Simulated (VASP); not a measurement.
# NiCl4 (Cmmm) in VASP: settings compared, part 2 of 2

VASP 6.6.1. The steps go on from the part before.

### 3 Single point, LDA

File INCAR:

```
SYSTEM = NiCl4
PREC = Accurate
ENCUT = 520
EDIFF = 1E-6
ISMEAR = -1
SIGMA = 0.1
LREAL = .False.
LASPH = .True.
NELM = 100
ALGO = Normal
ISIF = 2
LWAVE = .False.
LCHARG = .False.
NBANDS = 27
```

File KPOINTS:

```
regular mesh
0
Gamma
  3 3 5
  0 0 0
```

File POSCAR:

```
NiCl4
1.0
    3.9683770000      4.1670710000      0.0000000000
    3.9683770000     -4.1670710000      0.0000000000
    0.0000000000      0.0000000000     -3.5634810000
Cl Ni
4 1
Direct
    0.1894000000      0.8106000000      0.5000000000
    0.8106000000      0.1894000000      0.5000000000
    0.2852000000      0.2852000000      0.0000000000
    0.7148000000      0.7148000000      0.0000000000
    0.0000000000      0.0000000000      0.0000000000
```

Potentials or basis: VASP PAW LDA potentials, release 64 (Cl, Ni).

The run is started by

```console
$ cat potpaw_LDA.64/Cl/POTCAR potpaw_LDA.64/Ni/POTCAR > POTCAR
$ mpirun -np 1 vasp_std > vasp.out
```

OUTCAR:

```text
SYSTEM = NiCl4
   PREC = Accurate
   ENCUT = 520
   EDIFF = 1E-6
   ISMEAR = -1
   LREAL = .False.
   LASPH = .True.
   NELM = 100
   ISIF = 2

 ion  position               nearest neighbor table
   1  0.189  0.811  0.500-   5 2.38   5 2.38
   2  0.811  0.189  0.500-   5 2.38   5 2.38
   3  0.285  0.285  0.000-   5 2.26
   4  0.715  0.715  0.000-   5 2.26
   5  0.000  0.000  0.000-   3 2.26   4 2.26   1 2.38   2 2.38   1 2.38   2 2.38

  LATTYP: Found a base centered orthorhombic cell.
 ALAT       =     7.9367540000
 B/A-ratio  =     1.0500693357
 C/A-ratio  =     0.4489846857

  Lattice vectors:

 A1 = (   3.9683770000,   4.1670710000,   0.0000000000)
 A2 = (   3.9683770000,  -4.1670710000,   0.0000000000)
 A3 = (   0.0000000000,   0.0000000000,  -3.5634810000)

Analysis of symmetry for initial positions (statically):
=====================================================================
 Subroutine PRICEL returns:
 Original cell was already a primitive cell.

 Routine SETGRP: Setting up the symmetry group for a
 base centered orthorhombic supercell.

 Subroutine GETGRP returns: Found  8 space group operations
 (whereof  8 operations were pure point group operations)
 out of a pool of  8 trial point group operations.

The static configuration has the point symmetry D_2h.

Analysis of symmetry for dynamics (positions and initial velocities):
=====================================================================
 Subroutine PRICEL returns:
 Original cell was already a primitive cell.

 Routine SETGRP: Setting up the symmetry group for a
 base centered orthorhombic supercell.

 Subroutine GETGRP returns: Found  8 space group operations
[... 110 lines left out ...]
   EFERMI =   0.00;   METHOD = LEGACY
   ISMEAR =    -1;   SIGMA  =   0.10  broadening in eV -4-tet -1-fermi 0-gaus
   EFERMI_NEDOS =   21; number of points for ismear=-14 and -15
   IALGO  =     38    algorithm
   IMIX   =      4    mixing-type and parameters
     AMIX     =   0.40;   BMIX     =  1.00
     AMIX_MAG =   1.60;   BMIX_MAG =  1.00
  volume/ion in A,a.u.               =      23.57       159.07
  Fermi-wavevector in a.u.,A,eV,Ry     =   1.122587  2.121381 17.146078  1.260201
  Thomas-Fermi vector in A             =   2.259248
   LORBIT       =      0    0 simple, 1 ext, 2 COOP (PROOUT), +10 PAW based schemes
   GGA     = CA    functional components
   LHFCALC =     F    Hartree Fock is set to
   AEXX    =    0.0000 exact exchange contribution
   IVDW    =     0    specifies the selected vdW correction
   LEPSILON=     F    determine dielectric tensor
   LRPA    =     F    only Hartree local field effects (RPA)
 non-spin polarized calculation
  energy-cutoff  :      520.00
  volume of cell :      117.86
 maximum number of plane-waves:      3201
 NGX is ok and might be reduce to    48
   NGX = 21   NGY = 21   NGZ = 13

 number of electron      38.0000017 magnetization

 Free energy of the ion-electron system (eV)
  ---------------------------------------------------
  ext. energy  EPLUGINS =         0.00000000
  ---------------------------------------------------
  free energy    TOTEN  =       -16.57554984 eV

  energy without entropy =      -16.38217575  energy(sigma->0) =      -16.47886280

 E-fermi :   0.4948     XC(G=0):  -9.2224

 val. band max:        0.4694610996   @ k =  -0.3333   0.3333   0.2000
 cond. band min:       0.4996644361   @ k =   0.3333   0.3333   0.0000
 fundamental gap:      0.0302033365
 Fermi energy:         0.4947707583

 k-point     1 :       0.0000    0.0000    0.0000
  band No.  band energies     occupation
      1     -14.3625      2.00000
      2     -13.4978      2.00000
      3     -12.8157      2.00000
      4     -12.7318      2.00000
      5      -4.4159      2.00000
      6      -3.1827      2.00000
[... 349 lines left out ...]
     26      10.0883      0.00000
     27      10.5910      0.00000

------------------------ aborting loop because EDIFF is reached ----------------------------------------

  FORCE on cell =-STRESS in cart. coord.  units (eV):
  Direction    XX          YY          ZZ          XY          YZ          ZX
  --------------------------------------------------------------------------------------
  -------------------------------------------------------------------------------------
  Total       -6.5795566     -5.0851807     -7.5041180      0.0000000      0.0000000      0.0000000
  in kB      -89.4455919    -69.1303425   -102.0145154      0.0000000      0.0000000      0.0000000
  external PRESSURE =     -86.8634833 kB  Pullay stress =       0.0000000 kB

 VOLUME and BASIS-vectors are now :
 -----------------------------------------------------------------------------
  energy-cutoff  :      520.00
  volume of cell :      117.86
      direct lattice vectors                 reciprocal lattice vectors
     3.968377000  4.167071000  0.000000000     0.125996094  0.119988356  0.000000000
     3.968377000 -4.167071000  0.000000000     0.125996094 -0.119988356  0.000000000
     0.000000000  0.000000000 -3.563481000     0.000000000  0.000000000 -0.280624479

 POSITION                                       TOTAL-FORCE (eV/Angst)
 -----------------------------------------------------------------------------------
      3.96838     -2.58858     -1.78174         0.000000     -1.049030      0.000000
      3.96838      2.58858     -1.78174         0.000000      1.049030      0.000000
      2.26356      0.00000      0.00000        -0.943981      0.000000      0.000000
      5.67319      0.00000      0.00000         0.943981      0.000000      0.000000
      0.00000      0.00000      0.00000         0.000000      0.000000      0.000000
 -----------------------------------------------------------------------------------
    total drift:                                0.000000      0.000000      0.000000

  FREE ENERGIE OF THE ION-ELECTRON SYSTEM (eV)
  ---------------------------------------------------
  free  energy   TOTEN  =       -16.5755498391 eV

  energy  without entropy=      -16.3821757519  energy(sigma->0) =      -16.47886280
```

Run time: 95 s. Hardware: 1 thread of Intel Xeon 8259CL, shared host; peak memory 0.21 GiB.

What came out:

| Quantity | Value |
| --- | --- |
| Free energy | -16.5755 eV |
| Pressure | -8.7 GPa |
| Largest force | 1.049 eV/Å |
| Band gap on the k mesh | zero (bands 19 and 20 overlap by 0.10 eV) |

Forces in eV/Å, atoms in the order of the input:
```
Cl   0.000 -1.049  0.000
Cl   0.000  1.049  0.000
Cl  -0.944  0.000  0.000
Cl   0.944  0.000  0.000
Ni   0.000  0.000  0.000
```

Levels at points of the mesh, in eV from the Fermi level:
| k point | band 17 | band 18 | band 19 | band 20 | band 21 | band 22 |
| --- | --- | --- | --- | --- | --- | --- |
| (0.00, 0.00, 0.00) | -0.13 | 0.03 | 0.08 | 0.38 | 0.57 | 5.67 |

Caveat: the k points lie up to 0.36 Å⁻¹ apart; the run has no spin polarisation; semilocal functionals often make such compounds metallic where correlation or magnetic order opens a gap, which also shifts bond lengths; forces of over 1 eV/Å act on the atoms, so gaps and moduli don't describe the material at rest.

### 4 Single point, PBEsol

File INCAR:

```
SYSTEM = NiCl4
ALGO     = Normal         ! electronic algorithm
EDIFF    = 1E-6           ! SCF threshold, eV
ENCUT    = 520            ! plane-wave cutoff, eV
GGA      = PS             ! functional
ISIF     = 2              ! what is computed and relaxed
ISMEAR   = -1             ! smearing method
LASPH    = .True.         ! aspherical terms in the spheres
LCHARG   = .False.        ! write CHGCAR
LREAL    = .False.        ! projectors in reciprocal space
LWAVE    = .False.        ! write WAVECAR
NBANDS   = 27             ! bands
NELM     = 100            ! most SCF steps
PREC     = Accurate       ! precision mode
SIGMA    = 0.1            ! smearing width, eV
```

File KPOINTS:

```
k-points
0
Gamma
  3 3 5
  0 0 0
```

POSCAR is that of step 3.

Potentials or basis: VASP PAW PBE potentials, release 64 (Cl, Ni).

The run is started by

```console
$ cat potpaw_PBE.64/Cl/POTCAR potpaw_PBE.64/Ni/POTCAR > POTCAR
$ mpirun -np 1 vasp_std > vasp.out
```

Wall time 1.7 min (1 thread of Intel Xeon 8259CL, shared host); peak memory 0.24 GiB.

Results (log left out):

| Item | Value |
| --- | --- |
| Free energy | -15.2129 eV |
| Pressure | -6.4 GPa |
| Largest force | 0.923 eV/Å |
| Band gap on the k mesh | zero (bands 19 and 20 overlap by 0.08 eV) |

Forces on the atoms (eV/Å):
```
Cl   0.000 -0.923  0.000
Cl   0.000  0.923  0.000
Cl  -0.830  0.000  0.000
Cl   0.830  0.000  0.000
Ni   0.000  0.000  0.000
```

Stress tensor (GPa, compression positive):
```
-6.57  0.00  0.00
 0.00 -4.76  0.00
 0.00  0.00 -7.95
```

Levels at points of the mesh, in eV from the Fermi level:
| k point | band 17 | band 18 | band 19 | band 20 | band 21 | band 22 |
| --- | --- | --- | --- | --- | --- | --- |
| (0.00, 0.00, 0.00) | -0.14 | 0.01 | 0.07 | 0.38 | 0.59 | 5.80 |

Caveat: the k points lie up to 0.36 Å⁻¹ apart; the PAW data sets were made with another functional, which shifts forces and pressure a little; the run has no spin polarisation; semilocal functionals often make such compounds metallic where correlation or magnetic order opens a gap, which also shifts bond lengths.

### 5 Single point, PBE

File INCAR:

```
SYSTEM = NiCl4
PREC = Accurate ; ENCUT = 520
EDIFF = 1E-6 ; ISMEAR = -1
SIGMA = 0.1 ; LREAL = .False.
LASPH = .True. ; NELM = 60
ALGO = Normal ; ISIF = 2
LWAVE = .False. ; LCHARG = .True.
GGA = PE ; LELF = .True.
LVHAR = .True. ; NBANDS = 27
```

File KPOINTS:

```
Automatic mesh
0
Gamma
  3 3 5
  0 0 0
```

POSCAR is that of step 4.

Potentials or basis: VASP PAW PBE potentials, release 64 (Cl, Ni).

The run is started by

```console
$ cat potpaw_PBE.64/Cl/POTCAR potpaw_PBE.64/Ni/POTCAR > POTCAR
$ mpirun -np 1 vasp_std > vasp.out
```

OUTCAR:

```text
SYSTEM = NiCl4
   PREC = Accurate
   ENCUT = 520
   EDIFF = 1E-6
   ISMEAR = -1
   LREAL = .False.
   LASPH = .True.
   NELM = 60
   ISIF = 2
   GGA = PE

 ion  position               nearest neighbor table
   1  0.189  0.811  0.500-   5 2.38   5 2.38
   2  0.811  0.189  0.500-   5 2.38   5 2.38
   3  0.285  0.285  0.000-   5 2.26
   4  0.715  0.715  0.000-   5 2.26
   5  0.000  0.000  0.000-   3 2.26   4 2.26   1 2.38   2 2.38   1 2.38   2 2.38

  LATTYP: Found a base centered orthorhombic cell.
 ALAT       =     7.9367540000
 B/A-ratio  =     1.0500693357
 C/A-ratio  =     0.4489846857

  Lattice vectors:

 A1 = (   3.9683770000,   4.1670710000,   0.0000000000)
 A2 = (   3.9683770000,  -4.1670710000,   0.0000000000)
 A3 = (   0.0000000000,   0.0000000000,  -3.5634810000)

Analysis of symmetry for initial positions (statically):
=====================================================================
 Subroutine PRICEL returns:
 Original cell was already a primitive cell.

 Routine SETGRP: Setting up the symmetry group for a
 base centered orthorhombic supercell.

 Subroutine GETGRP returns: Found  8 space group operations
 (whereof  8 operations were pure point group operations)
 out of a pool of  8 trial point group operations.

The static configuration has the point symmetry D_2h.

Analysis of symmetry for dynamics (positions and initial velocities):
=====================================================================
 Subroutine PRICEL returns:
 Original cell was already a primitive cell.

 Routine SETGRP: Setting up the symmetry group for a
 base centered orthorhombic supercell.

 Subroutine GETGRP returns: Found  8 space group operations
 (whereof  8 operations were pure point group operations)
 out of a pool of  8 trial point group operations.

The dynamic configuration has the point symmetry D_2h.

[... 108 lines left out ...]
   IALGO  =     38    algorithm
   IMIX   =      4    mixing-type and parameters
     AMIX     =   0.40;   BMIX     =  1.00
     AMIX_MAG =   1.60;   BMIX_MAG =  1.00
  volume/ion in A,a.u.               =      23.57       159.07
  Fermi-wavevector in a.u.,A,eV,Ry     =   1.122587  2.121381 17.146078  1.260201
  Thomas-Fermi vector in A             =   2.259248
   LORBIT       =      0    0 simple, 1 ext, 2 COOP (PROOUT), +10 PAW based schemes
   GGA     = PE    functional components
   LHFCALC =     F    Hartree Fock is set to
   AEXX    =    0.0000 exact exchange contribution
   IVDW    =     0    specifies the selected vdW correction
   LEPSILON=     F    determine dielectric tensor
   LRPA    =     F    only Hartree local field effects (RPA)
 non-spin polarized calculation
  energy-cutoff  :      520.00
  volume of cell :      117.86
 maximum number of plane-waves:      3201
 NGX is ok and might be reduce to    48
   NGX = 21   NGY = 21   NGZ = 13

 number of electron      38.0000017 magnetization

 Free energy of the ion-electron system (eV)
  ---------------------------------------------------
  ext. energy  EPLUGINS =         0.00000000
  ---------------------------------------------------
  free energy    TOTEN  =       -13.95965969 eV

  energy without entropy =      -13.77474329  energy(sigma->0) =      -13.86720149

 E-fermi :   0.6956     XC(G=0):  -8.7087

 val. band max:        0.6942272967   @ k =   0.0000   0.0000   0.0000
 cond. band min:       0.7020289224   @ k =  -0.3333   0.3333   0.2000
 fundamental gap:      0.0078016257
 Fermi energy:         0.6956143516

 k-point     1 :       0.0000    0.0000    0.0000
  band No.  band energies     occupation
      1     -14.2612      2.00000
      2     -13.4423      2.00000
      3     -12.7018      2.00000
      4     -12.6359      2.00000
      5      -4.1573      2.00000
      6      -2.9612      2.00000
[... 349 lines left out ...]
     26      10.5428      0.00000
     27      11.0282      0.00000

------------------------ aborting loop because EDIFF is reached ----------------------------------------

  FORCE on cell =-STRESS in cart. coord.  units (eV):
  Direction    XX          YY          ZZ          XY          YZ          ZX
  --------------------------------------------------------------------------------------
  -------------------------------------------------------------------------------------
  Total       -2.6616073     -1.6382789     -3.6991947      0.0000000      0.0000000      0.0000000
  in kB      -36.1831430    -22.2715347    -50.2885949      0.0000000      0.0000000      0.0000000
  external PRESSURE =     -36.2477575 kB  Pullay stress =       0.0000000 kB

 VOLUME and BASIS-vectors are now :
 -----------------------------------------------------------------------------
  energy-cutoff  :      520.00
  volume of cell :      117.86
      direct lattice vectors                 reciprocal lattice vectors
     3.968377000  4.167071000  0.000000000     0.125996094  0.119988356  0.000000000
     3.968377000 -4.167071000  0.000000000     0.125996094 -0.119988356  0.000000000
     0.000000000  0.000000000 -3.563481000     0.000000000  0.000000000 -0.280624479

 POSITION                                       TOTAL-FORCE (eV/Angst)
 -----------------------------------------------------------------------------------
      3.96838     -2.58858     -1.78174         0.000000     -0.670597     -0.000000
      3.96838      2.58858     -1.78174         0.000000      0.670597      0.000000
      2.26356      0.00000      0.00000        -0.594837      0.000000      0.000000
      5.67319      0.00000      0.00000         0.594837      0.000000      0.000000
      0.00000      0.00000      0.00000         0.000000      0.000000      0.000000
 -----------------------------------------------------------------------------------
    total drift:                               -0.000000      0.000000      0.000000

  FREE ENERGIE OF THE ION-ELECTRON SYSTEM (eV)
  ---------------------------------------------------
  free  energy   TOTEN  =       -13.9596596891 eV

  energy  without entropy=      -13.7747432870  energy(sigma->0) =      -13.86720149
```

OSZICAR:

```text
N       E                     dE             d eps       ncg     rms          rms(c)
DAV:   1     0.309102869223E+03    0.30910E+03   -0.16475E+04   648   0.130E+03
DAV:   2     0.178000662092E+02   -0.29130E+03   -0.27682E+03   742   0.288E+02
DAV:   3    -0.192640604174E+02   -0.37064E+02   -0.36429E+02   786   0.116E+02
[... 14 lines left out ...]
DAV:  18    -0.139597516832E+02    0.57443E-03   -0.74490E-04   921   0.489E-01    0.124E-01
DAV:  19    -0.139596705541E+02    0.81129E-04   -0.13085E-04   943   0.154E-01    0.446E-02
DAV:  20    -0.139596631982E+02    0.73559E-05   -0.76877E-05  1018   0.782E-02    0.267E-02
DAV:  21    -0.139596599519E+02    0.32463E-05   -0.12127E-05   892   0.303E-02    0.589E-03
DAV:  22    -0.139596596891E+02    0.26286E-06   -0.50830E-07   427   0.481E-03
   1 F= -.13959660E+02 E0= -.13867201E+02  d E =-.184916E+00
```

It took 1.7 min on 1 thread of Intel Xeon 8259CL, shared host; peak memory 0.24 GiB.

What came out:

* Free energy: -13.9597 eV
* Pressure: -3.6 GPa
* Largest force: 0.671 eV/Å
* Band gap on the k mesh: zero (bands 19 and 20 overlap by 0.05 eV)

Forces on the atoms (eV/Å):
```
Cl   0.000 -0.671  0.000
Cl   0.000  0.671  0.000
Cl  -0.595  0.000  0.000
Cl   0.595  0.000  0.000
Ni   0.000  0.000  0.000
```

Stress tensor (GPa, compression positive):
```
-3.62  0.00  0.00
 0.00 -2.23  0.00
 0.00  0.00 -5.03
```

Levels at points of the mesh, in eV from the Fermi level:
```
           k point  band 15  band 16  band 17  band 18  band 19  band 20  band 21  band 22  band 23  band 24
(0.00, 0.00, 0.00)    -0.44    -0.32    -0.14     0.00     0.06     0.37     0.60     5.95     7.27     8.05
```

Caveat: the k points lie up to 0.36 Å⁻¹ apart; the run has no spin polarisation; semilocal functionals often make such compounds metallic where correlation or magnetic order opens a gap, which also shifts bond lengths. With open d or f shells a metallic result of PBE can be an artefact of self-interaction; +U or a hybrid may open a gap.

### 6 The runs side by side

| level | potentials or basis | gap on the mesh (eV) | pressure (GPa) | largest force (eV/Å) |
| --- | --- | --- | --- | --- |
| PBE | VASP PAW PBE potentials, release 64 (Cl, Ni) | none | -3.6 | 0.67 |
| LDA | VASP PAW LDA potentials, release 64 (Cl, Ni) | none | -8.7 | 1.05 |
| PBEsol | VASP PAW PBE potentials, release 64 (Cl, Ni) | none | -6.4 | 0.92 |

Alike in all rows: task single point; no spin polarisation; cell as given; k mesh 3 × 3 × 5; cutoff (eV) 520; smearing fermi-dirac 0.1 eV.

Caveats: all runs use coarse meshes; the run has no spin polarisation; semilocal functionals often make such compounds metallic where correlation or magnetic order opens a gap, which also shifts bond lengths; forces of over 1 eV/Å act on the atoms, so gaps and moduli don't describe the material at rest (at least some runs); the PAW data sets were made with another functional, which shifts forces and pressure a little (at least some runs).

Total energies depend on the potentials used, so only differences within one code and one set of settings carry meaning.

The gap in the log of VASP goes by the Fermi energy; the results here count the filled bands.